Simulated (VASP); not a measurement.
A run of VASP 6.6.1 is set up as follows.

The input POSCAR:

```
VOs
1.0
    3.0660348237      0.0000000000      0.0000000000
    0.0000000000      3.0660348237      0.0000000000
    0.0000000000      0.0000000000      3.0660348237
V Os
1 1
Direct
    0.0000000000      0.0000000000      0.0000000000
    0.5000000000      0.5000000000      0.5000000000
```

File INCAR.step1:

```
SYSTEM = VOs
  ALGO = Normal
  EDIFF = 1E-4
  ENCUT = 520
  GGA = PE
  ISMEAR = 1
  ISPIN = 2
  LASPH = .TRUE.
  LCHARG = .FALSE.
  LMAXMIX = 4
  LREAL = .FALSE.
  LWAVE = .TRUE.
  MAGMOM = 2 0
  NBANDS = 22
  NELM = 150
  PREC = Accurate
  SIGMA = 0.1
```

Contents of INCAR.step2:

```
SYSTEM = VOs
  ALGO = Normal
  EDIFF = 1E-6
  ENCUT = 520
  ISIF = 2
  ISMEAR = 1
  ISPIN = 2
  ISTART = 1
  LASPH = .TRUE.
  LCHARG = .TRUE.
  LELF = .TRUE.
  LMAXMIX = 4
  LMIXTAU = .TRUE.
  LORBIT = 11
  LREAL = .FALSE.
  LVHAR = .TRUE.
  LWAVE = .FALSE.
  MAGMOM = 2 0
  METAGGA = R2SCAN
  NBANDS = 22
  NELM = 150
  PREC = Accurate
  SIGMA = 0.1
```

KPOINTS

```
k-points
0
G
  8 8 8
  0 0 0
```

Potentials or basis: VASP PAW PBE potentials, release 64 (V_sv, Os).

Launch:

```console
$ cat potpaw_PBE.64/V_sv/POTCAR potpaw_PBE.64/Os/POTCAR > POTCAR
$ cp INCAR.step1 INCAR
$ mpirun -np 1 vasp_std > vasp.out
$ cp INCAR.step2 INCAR
$ mpirun -np 1 vasp_std > vasp.out
```

**Question.** Predict the pressure.

**Answer.** -16.4 GPa.

**Question.** What does it give for the net moment?

**Answer.** 0.00 μB per cell.

Caveat: the cell stands under tension; the moments typed at the start vanished in this run; the PAW data sets were made with another functional, which shifts forces and pressure a little.

Run time: the r2SCAN single point behind this (2 atoms in its input) took 76 s of wall time on one MPI rank of Intel Xeon 6975P-C (Granite Rapids). The host was shared, so the time is rough.
